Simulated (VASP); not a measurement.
Crystal: ZrCu.

```
CELL_PARAMETERS angstrom
3.25266 0.00000 0.00000
0.00000 3.25266 0.00000
0.00000 0.00000 3.25266
ATOMIC_POSITIONS crystal
Zr 0.50000 0.50000 0.50000
Cu 0.00000 0.00000 0.00000
```

| Item | Value |
| --- | --- |
| Program | VASP 6.6.1 |
| Task | relaxation of volume and atoms at fixed shape |
| Functional | LDA |
| Potentials or basis | VASP PAW LDA potentials, release 64 (Zr_sv, Cu) |
| Cutoff | 600 eV |
| k mesh | 5 × 5 × 5 |
| Occupations | methfessel-paxton, width 0.1 eV |
| Spin | no spin polarisation |

At the start: pressure -6.7 GPa; volume 17.21 Å³/atom.

Question: How do energy, volume and symmetry change on relaxing?

Answer: Over 3 steps the energy falls by 19.6 meV/atom and the volume is 16.32 Å³/atom (-5.2 %); space group Pm-3m (No. 221, to 0.1 Å) before and after.

Step by step:
```tsv
step	energy change (eV)	largest force (eV/Å)	pressure (GPa)	volume (Å³)
1	0.0000	0.0000	-6.69	34.41
2	0.0020	0.0000	8.29	30.96
3	-0.0392	0.0000	-0.05	32.64
```

Final structure:
```
Zr Cu
1.0
     3.19581    0.00000    0.00000
     0.00000    3.19581    0.00000
     0.00000    0.00000    3.19581
Zr Cu
1 1
Direct
  0.50000 0.50000 0.50000
  0.00000 0.00000 0.00000
```

Caveat: the k points lie up to 0.39 Å⁻¹ apart in the final cell, too coarse for converged energies and pressures of a metal.

Run time: the LDA cell relaxation behind this (2 atoms in its input) took 50 s on one MPI rank of Intel Xeon 8481C. The command was `mpirun -np 1 vasp_std > vasp.out`. The host was shared with other jobs, which can slow a run.
